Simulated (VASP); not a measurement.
# InPd (Pm-3m) in VASP: notebook

Runs on InPd. Level: PBE. Tasks: single point, relaxation of cell and atoms.

All numbers are computed with VASP 6.6.1; they aren't measurements. Logs are shortened: lines on timing, memory, paths and dates and some standing lists are left out, and cuts for length are marked.

## Step 1: The cell of the first run

The structure is cubic, space group Pm-3m (No. 221). Conventional cell: a = 3.305 Å, b = 3.305 Å, c = 3.305 Å, α = 90.00°, β = 90.00°, γ = 90.00°. Within 3.8 Å of In (site symmetry m-3m) lie 8 Pd at 2.86 Å and 6 In at 3.30 Å. Within 3.8 Å of Pd (site symmetry m-3m) lie 8 In at 2.86 Å and 6 Pd at 3.30 Å.

## Step 2: Single point, PBE

Contents of INCAR:

```
  PREC = Accurate
  ENCUT = 500
  EDIFF = 1E-6
  ISMEAR = 0
  SIGMA = 0.1
  LREAL = False
  LASPH = True
  NELM = 120
  ALGO = Normal
  ISIF = 2
  LWAVE = False
  LCHARG = False
  GGA = PE
  NBANDS = 18
  GGA_COMPAT = False
```

Contents of KPOINTS:

```
Automatic mesh
0
Gamma
  6 6 6
```

Contents of POSCAR:

```
InPd
1.0
    3.3049458636      0.0000000000      0.0000000000
    0.0000000000      3.3049458636      0.0000000000
    0.0000000000      0.0000000000      3.3049458636
In Pd
1 1
Direct
    0.5000000000      0.5000000000      0.5000000000
    0.0000000000      0.0000000000      0.0000000000
```

Potentials or basis: VASP PAW PBE potentials, release 64 (In_d, Pd).

The run is started by

```sh
> cat potpaw_PBE.64/In_d/POTCAR potpaw_PBE.64/Pd/POTCAR > POTCAR
> mpirun -np 1 vasp_std > vasp.out
```

OUTCAR:

```text
PREC = Accurate
   ENCUT = 500
   EDIFF = 1E-6
   ISMEAR = 0
   LREAL = False
   LASPH = True
   NELM = 120
   ISIF = 2
   GGA = PE

 ion  position               nearest neighbor table
   1  0.500  0.500  0.500-   2 2.86   2 2.86   2 2.86   2 2.86   2 2.86   2 2.86   2 2.86   2 2.86

   2  0.000  0.000  0.000-   1 2.86   1 2.86   1 2.86   1 2.86   1 2.86   1 2.86   1 2.86   1 2.86

  LATTYP: Found a simple cubic cell.
 ALAT       =     3.3049458636

  Lattice vectors:

 A1 = (   3.3049458636,   0.0000000000,   0.0000000000)
 A2 = (   0.0000000000,   3.3049458636,   0.0000000000)
 A3 = (   0.0000000000,   0.0000000000,   3.3049458636)

Analysis of symmetry for initial positions (statically):
=====================================================================
 Subroutine PRICEL returns:
 Original cell was already a primitive cell.

 Routine SETGRP: Setting up the symmetry group for a
 simple cubic supercell.

 Subroutine GETGRP returns: Found 48 space group operations
 (whereof 48 operations were pure point group operations)
 out of a pool of 48 trial point group operations.

The static configuration has the point symmetry O_h .

Analysis of symmetry for dynamics (positions and initial velocities):
=====================================================================
 Subroutine PRICEL returns:
 Original cell was already a primitive cell.

 Routine SETGRP: Setting up the symmetry group for a
 simple cubic supercell.

 Subroutine GETGRP returns: Found 48 space group operations
 (whereof 48 operations were pure point group operations)
 out of a pool of 48 trial point group operations.

The dynamic configuration has the point symmetry O_h .

 Subroutine INISYM returns: Found 48 space group operations
 (whereof 48 operations are pure point group operations),
 and found     1 'primitive' translations

----------------------------------------------------------------------------------------

                                     Primitive cell

  volume of cell :      36.0988

  direct lattice vectors                    reciprocal lattice vectors
     3.304945864  0.000000000  0.000000000     0.302576817  0.000000000  0.000000000
     0.000000000  3.304945864  0.000000000     0.000000000  0.302576817  0.000000000
     0.000000000  0.000000000  3.304945864     0.000000000  0.000000000  0.302576817

  length of vectors
     3.304945864  3.304945864  3.304945864     0.302576817  0.302576817  0.302576817

  position of ions in fractional coordinates (direct lattice)
     0.500000000  0.500000000  0.500000000
     0.000000000  0.000000000  0.000000000

  ion indices of the primitive-cell ions
   primitive index   ion index
                 1           1
                 2           2

----------------------------------------------------------------------------------------

 KPOINTS: Automatic mesh

Automatic generation of k-mesh.
 Grid dimensions read from file:
 generate k-points for:    6    6    6

 Generating k-lattice:

  Cartesian coordinates                     Fractional coordinates (reciprocal lattice)
     0.050429470  0.000000000  0.000000000     0.166666667  0.000000000  0.000000000
     0.000000000  0.050429470  0.000000000     0.000000000  0.166666667  0.000000000
     0.000000000  0.000000000  0.050429470     0.000000000  0.000000000  0.166666667

  Length of vectors
     0.050429470  0.050429470  0.050429470

  Shift w.r.t. Gamma in fractional coordinates (k-lattice)
     0.000000000  0.000000000  0.000000000

 Subroutine IBZKPT returns following result:
 ===========================================

 Found     20 irreducible k-points:

 Following reciprocal coordinates:
            Coordinates               Weight
  0.000000  0.000000  0.000000      1.000000
  0.166667  0.000000  0.000000      6.000000
  0.333333  0.000000  0.000000      6.000000
  0.500000  0.000000  0.000000      3.000000
  0.166667  0.166667  0.000000     12.000000
  0.333333  0.166667  0.000000     24.000000
[... 12 lines left out ...]
  0.500000  0.500000  0.333333      6.000000
  0.500000  0.500000  0.500000      1.000000
   k-points           NKPTS =     20   k-points in BZ     NKDIM =     20   number of bands    NBANDS=     18
   number of dos      NEDOS =    301   number of ions     NIONS =      2
   total plane-waves  NPLWV =  13824
   dimension x,y,z NGX =    24 NGY =   24 NGZ =   24
   dimension x,y,z NGXF=    48 NGYF=   48 NGZF=   48
   ions per type =               1   1
   NGX,Y,Z   is equivalent  to a cutoff of  12.07, 12.07, 12.07 a.u.
   NGXF,Y,Z  is equivalent  to a cutoff of  24.15, 24.15, 24.15 a.u.
 SYSTEM =  unknown system
   PREC   = accura    normal or accurate (medium, high low for compatibility)
   ISTART =      0    job   : 0-new  1-cont  2-samecut
   ICHARG =      2    charge: 1-file 2-atom 10-const
   ISPIN  =      1    spin polarized calculation?
   LNONCOLLINEAR =      F non collinear calculations
   LSORBIT =      F    spin-orbit coupling
   LASPH  =      T    aspherical Exc in radial PAW
   ENCUT  =  500.0 eV  36.75 Ry    6.06 a.u.   6.03  6.03  6.03*2*pi/ulx,y,z
   NELM   =    120;   NELMIN=  2; NELMDL= -5     # of ELM steps
   EDIFF  = 0.1E-05   stopping-criterion for ELM
   LREAL  =      F    real-space projection
   EDIFFG = 0.1E-04   stopping-criterion for IOM
   NSW    =      0    number of steps for IOM
   IBRION =     -1    ionic relax: 0-MD 1-quasi-New 2-CG
   NFREE  =      0    steps in history (QN), initial steepest desc. (CG)
   ISIF   =      2    stress and relaxation
   ISYM   =      2    0-nonsym 1-usesym 2-fastsym
   POTIM  = 0.5000    time-step for ionic-motion
   TEBEG  =    0.0;   TEEND  =   0.0 temperature during run
   PSTRESS=    0.0 pullay stress
   NELECT =      23.0000    total number of electrons
   NUPDOWN=      -1.0000    fix difference up-down
   EMIN   =  10.00;   EMAX   =-10.00  energy-range for DOS
   EFERMI =   0.00;   METHOD = LEGACY
   ISMEAR =     0;   SIGMA  =   0.10  broadening in eV -4-tet -1-fermi 0-gaus
   EFERMI_NEDOS =   21; number of points for ismear=-14 and -15
   IALGO  =     38    algorithm
   IMIX   =      4    mixing-type and parameters
     AMIX     =   0.40;   BMIX     =  1.00
     AMIX_MAG =   1.60;   BMIX_MAG =  1.00
  volume/ion in A,a.u.               =      18.05       121.80
  Fermi-wavevector in a.u.,A,eV,Ry     =   1.408704  2.662065 27.000042  1.984447
  Thomas-Fermi vector in A             =   2.530835
   LORBIT       =      0    0 simple, 1 ext, 2 COOP (PROOUT), +10 PAW based schemes
   GGA     = PE    functional components
   LHFCALC =     F    Hartree Fock is set to
   AEXX    =    0.0000 exact exchange contribution
   IVDW    =     0    specifies the selected vdW correction
   LEPSILON=     F    determine dielectric tensor
   LRPA    =     F    only Hartree local field effects (RPA)
 non-spin polarized calculation
 Gauss-broadening in eV      SIGMA  =   0.10
  energy-cutoff  :      500.00
  volume of cell :       36.10
 maximum number of plane-waves:       931
   NGX = 13   NGY = 13   NGZ = 13

 number of electron      23.0000003 magnetization

 Free energy of the ion-electron system (eV)
  ---------------------------------------------------
  ext. energy  EPLUGINS =         0.00000000
  ---------------------------------------------------
  free energy    TOTEN  =        -8.72160627 eV

  energy without entropy =       -8.71872700  energy(sigma->0) =       -8.72016663

 E-fermi :  10.0630     XC(G=0): -12.0611

 val. band max:        9.9707662189   @ k =   0.3333   0.3333   0.0000
 cond. band min:      10.1603353822   @ k =   0.5000   0.3333   0.3333
 fundamental gap:      0.1895691633
 Fermi energy:        10.0630409311

 k-point     1 :       0.0000    0.0000    0.0000
  band No.  band energies     occupation
      1      -4.8298      2.00000
      2      -4.8298      2.00000
      3      -4.4560      2.00000
      4      -4.4560      2.00000
      5      -4.4560      2.00000
      6       0.2201      2.00000
[... 10 lines left out ...]
     17      20.4062      0.00000
     18      25.9766      0.00000

 k-point     2 :       0.1667    0.0000    0.0000
  band No.  band energies     occupation
      1      -4.8171      2.00000
      2      -4.7487      2.00000
      3      -4.4808      2.00000
      4      -4.4808      2.00000
      5      -4.4489      2.00000
      6       0.6493      2.00000
[... 10 lines left out ...]
     17      22.9037      0.00000
     18      25.1005      0.00000

 k-point     3 :       0.3333    0.0000    0.0000
  band No.  band energies     occupation
      1      -4.7916      2.00000
      2      -4.5875      2.00000
      3      -4.5300      2.00000
      4      -4.5300      2.00000
      5      -4.4346      2.00000
      6       1.9121      2.00000
[... 10 lines left out ...]
     17      23.2223      0.00000
     18      23.2228      0.00000

 k-point     4 :       0.5000    0.0000    0.0000
  band No.  band energies     occupation
      1      -4.7788      2.00000
      2      -4.5544      2.00000
      3      -4.5544      2.00000
      4      -4.5075      2.00000
      5      -4.4275      2.00000
      6       3.5903      2.00000
[... 10 lines left out ...]
     17      20.5597      0.00000
     18      20.6964      0.00000

 k-point     5 :       0.1667    0.1667    0.0000
  band No.  band energies     occupation
      1      -4.7742      2.00000
      2      -4.6989      2.00000
      3      -4.5149      2.00000
      4      -4.4872      2.00000
      5      -4.4674      2.00000
      6       1.0678      2.00000
[... 10 lines left out ...]
     17      22.7574      0.00000
     18      23.4520      0.00000

 k-point     6 :       0.3333    0.1667    0.0000
  band No.  band energies     occupation
      1      -4.7421      2.00000
      2      -4.5812      2.00000
      3      -4.5459      2.00000
      4      -4.5351      2.00000
      5      -4.4690      2.00000
      6       2.2741      2.00000
[... 10 lines left out ...]
     17      22.9165      0.00000
     18      23.4396      0.00000

 k-point     7 :       0.5000    0.1667    0.0000
  band No.  band energies     occupation
      1      -4.7301      2.00000
      2      -4.6136      2.00000
      3      -4.5615      2.00000
      4      -4.4671      2.00000
      5      -4.4657      2.00000
      6       3.6733      2.00000
[... 10 lines left out ...]
     17      21.1036      0.00000
     18      22.3954      0.00000

 k-point     8 :       0.3333    0.3333    0.0000
  band No.  band energies     occupation
      1      -4.6889      2.00000
      2      -4.6770      2.00000
      3      -4.5507      2.00000
      4      -4.5313      2.00000
      5      -4.4189      2.00000
      6       3.2049      2.00000
[... 10 lines left out ...]
     17      22.3545      0.00000
     18      23.2757      0.00000
[... 145 lines left out ...]
     17      21.0232      0.00000
     18      22.9566      0.00000

 k-point    16 :       0.5000    0.5000    0.1667
  band No.  band energies     occupation
      1      -4.7619      2.00000
      2      -4.6140      2.00000
      3      -4.6140      2.00000
      4      -4.5579      2.00000
      5      -4.2666      2.00000
      6       4.2755      2.00000
[... 10 lines left out ...]
     17      19.7030      0.00000
     18      21.2742      0.00000

 k-point    17 :       0.3333    0.3333    0.3333
  band No.  band energies     occupation
      1      -4.6728      2.00000
      2      -4.6416      2.00000
      3      -4.6416      2.00000
      4      -4.4093      2.00000
      5      -4.4093      2.00000
      6       4.0809      2.00000
[... 10 lines left out ...]
     17      17.7051      0.00000
     18      22.0320      0.00000

 k-point    18 :       0.5000    0.3333    0.3333
  band No.  band energies     occupation
      1      -4.7046      2.00000
      2      -4.6713      2.00000
      3      -4.6434      2.00000
      4      -4.4063      2.00000
      5      -4.3162      2.00000
      6       4.5859      2.00000
[... 10 lines left out ...]
     17      18.5713      0.00000
     18      20.1098      0.00000

 k-point    19 :       0.5000    0.5000    0.3333
  band No.  band energies     occupation
      1      -4.7244      2.00000
      2      -4.6756      2.00000
      3      -4.6756      2.00000
      4      -4.3610      2.00000
      5      -4.2628      2.00000
      6       4.8943      2.00000
[... 10 lines left out ...]
     17      16.8899      0.00000
     18      17.7243      0.00000

 k-point    20 :       0.5000    0.5000    0.5000
  band No.  band energies     occupation
      1      -4.7060      2.00000
      2      -4.7060      2.00000
      3      -4.7060      2.00000
      4      -4.2609      2.00000
      5      -4.2609      2.00000
      6       5.3362      2.00000
[... 10 lines left out ...]
     17      14.3002      0.00000
     18      15.5692      0.00000

------------------------ aborting loop because EDIFF is reached ----------------------------------------

  FORCE on cell =-STRESS in cart. coord.  units (eV):
  Direction    XX          YY          ZZ          XY          YZ          ZX
  --------------------------------------------------------------------------------------
  -------------------------------------------------------------------------------------
  Total        0.0593312      0.0593312      0.0593312     -0.0000000     -0.0000000      0.0000000
  in kB        2.6333037      2.6333037      2.6333037     -0.0000000     -0.0000000      0.0000000
  external PRESSURE =       2.6333037 kB  Pullay stress =       0.0000000 kB

 VOLUME and BASIS-vectors are now :
 -----------------------------------------------------------------------------
  energy-cutoff  :      500.00
  volume of cell :       36.10
      direct lattice vectors                 reciprocal lattice vectors
     3.304945864  0.000000000  0.000000000     0.302576817  0.000000000  0.000000000
     0.000000000  3.304945864  0.000000000     0.000000000  0.302576817  0.000000000
     0.000000000  0.000000000  3.304945864     0.000000000  0.000000000  0.302576817

 POSITION                                       TOTAL-FORCE (eV/Angst)
 -----------------------------------------------------------------------------------
      1.65247      1.65247      1.65247         0.000000      0.000000      0.000000
      0.00000      0.00000      0.00000         0.000000      0.000000      0.000000
 -----------------------------------------------------------------------------------
    total drift:                                0.000000      0.000000     -0.000000

  FREE ENERGIE OF THE ION-ELECTRON SYSTEM (eV)
  ---------------------------------------------------
  free  energy   TOTEN  =        -8.7216062670 eV

  energy  without entropy=       -8.7187270023  energy(sigma->0) =       -8.72016663
```

It took 4 s on 1 thread of Intel Xeon 6975P-C (Granite Rapids), shared host; peak memory 0.14 GiB.

Results:

| Quantity | Value |
| --- | --- |
| Free energy | -8.7216 eV |
| Pressure | 0.3 GPa |
| Band gap on the k mesh | zero (an odd number of electrons rules out a gap without spin polarisation) |

Caveat: spin-orbit coupling is left out, which moves the levels of the heavy elements.

(Part 1 of 2 ends here.)
